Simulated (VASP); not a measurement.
Input of a VASP 6.6.1 run:

The input INCAR:

```
ALGO = Normal ; DIPOL = 0.5 0.5 0.500
EDIFF = 1E-6 ; ENCUT = 400
GGA = PE ; GGA_COMPAT = False
IDIPOL = 3 ; ISIF = 2
ISMEAR = 0 ; LASPH = True
LCHARG = False ; LDIPOL = True
LREAL = False ; LWAVE = False
NBANDS = 96 ; NELM = 120
NELMDL = -8 ; PREC = Accurate
SIGMA = 0.03
```

The input KPOINTS:

```
k-points
0
Gamma
  6 4 1
```

Contents of POSCAR:

```
CdSe
1.0
    4.3815181346      0.0000000000      0.0000000000
    0.0000000000      6.1964023198      0.0000000000
    0.0000000000      0.0000000000     31.5260668499
Cd Se
9 9
Direct
    0.0000000000      0.0599166586      0.2386613837
    0.5000000000      0.4870927102      0.2877510005
    0.0000000000     -0.0081036085      0.3625731107
    0.5000000000      0.4888531325      0.4299037653
    0.0000000000     -0.0081864445      0.5000003348
    0.5000000000      0.4888525045      0.5700969296
    0.0000000000     -0.0081046946      0.6374273930
    0.5000000000      0.4870933692      0.7122498755
    0.0000000000      0.0599154611      0.7613395057
    0.5000000000      0.2593608839      0.2163451093
    0.0000000000      0.7383293554      0.2929577718
    0.5000000000      0.2436341276      0.3598502583
    0.0000000000      0.7392517069      0.4310235070
    0.5000000000      0.2415196386      0.5000003273
    0.0000000000      0.7392506406      0.5689769764
    0.5000000000      0.2436341565      0.6401509332
    0.0000000000      0.7383297636      0.7070426769
    0.5000000000      0.2593606385      0.7836555850
```

Potentials or basis: VASP PAW PBE potentials, release 64 (Cd, Se).

The run is started by

```console
$ cat potpaw_PBE.64/Cd/POTCAR potpaw_PBE.64/Se/POTCAR > POTCAR
$ mpirun -np 1 vasp_std > vasp.out
```

Task: Estimate the band gap on the k mesh.

Result: 0.92 eV.

Task: Estimate the largest force.

Result: 0.041 eV/Å.

Forces on the atoms (eV/Å):
```
Cd   0.000 -0.013 -0.006
Cd   0.000 -0.003 -0.002
Cd   0.000  0.006 -0.003
Cd   0.000  0.002  0.000
Cd   0.000  0.003  0.000
Cd   0.000  0.002  0.000
Cd   0.000  0.006  0.003
Cd   0.000 -0.003  0.002
Cd   0.000 -0.013  0.006
Se   0.000  0.017 -0.038
Se   0.000 -0.006  0.007
Se   0.000 -0.002 -0.013
Se   0.000 -0.004  0.002
Se   0.000  0.002  0.000
Se   0.000 -0.004 -0.002
Se   0.000 -0.002  0.013
Se   0.000 -0.006 -0.007
Se   0.000  0.017  0.038
```

Time and hardware: the PBE single point behind this (18 atoms in its input) needed 43 min (wall time) on one MPI rank of Intel Xeon 8259CL. The host was shared, so the time is rough.
